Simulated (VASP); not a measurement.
Runs of VASP 6.6.1 on GdY3. The structure is that of space group Pm-3m (No. 221), or close to it. The cells are those of the table. 

```tsv
cell	gap on the mesh (eV)	pressure (GPa)	moment (μB)
a = 4.997 Å, 4 atoms	none	-2.4	7.12
a = 5.067 Å, 4 atoms	none	(a)	(c)
a = 5.032 Å, 4 atoms	none	-3.1	7.13
a = 5.101 Å, 4 atoms	none	(b)	7.16
a = 5.135 Å, 4 atoms	none	-4.8	7.17
```

Alike in all rows: task single point; level LDA; potentials or basis VASP PAW PBE potentials, release 64 (Y_sv, Gd); spin collinear, ferromagnetic start; k mesh 5 × 5 × 5; cutoff (eV) 520; smearing fermi-dirac 0.1 eV.

**Question.** Estimate the missing entries.

**Answer.** (a) -3.8; (b) -4.4; (c) 7.14.

Caveats: the PAW data sets were made with another functional, which shifts forces and pressure a little; spin-orbit coupling is left out, which moves the levels of the heavy elements; semilocal functionals describe open f shells poorly, which spoils levels, moments and volumes; the cell stands under tension (at least some runs).

A k mesh can miss the band edges, and the runs leave out spin-orbit coupling on Gd, Y.

A gap of «none» marks levels without a gap at the run's occupations.

Run times: 5 timed runs behind this (LDA single point; inputs of 4 atoms) took 7 to 9.7 min of wall time each (median 7.2 min), on one MPI rank of Intel Xeon Platinum 8259CL (Skylake/Cascade Lake). Launch command: `mpirun -np 1 vasp_std > vasp.out`. The hosts were shared with other jobs.
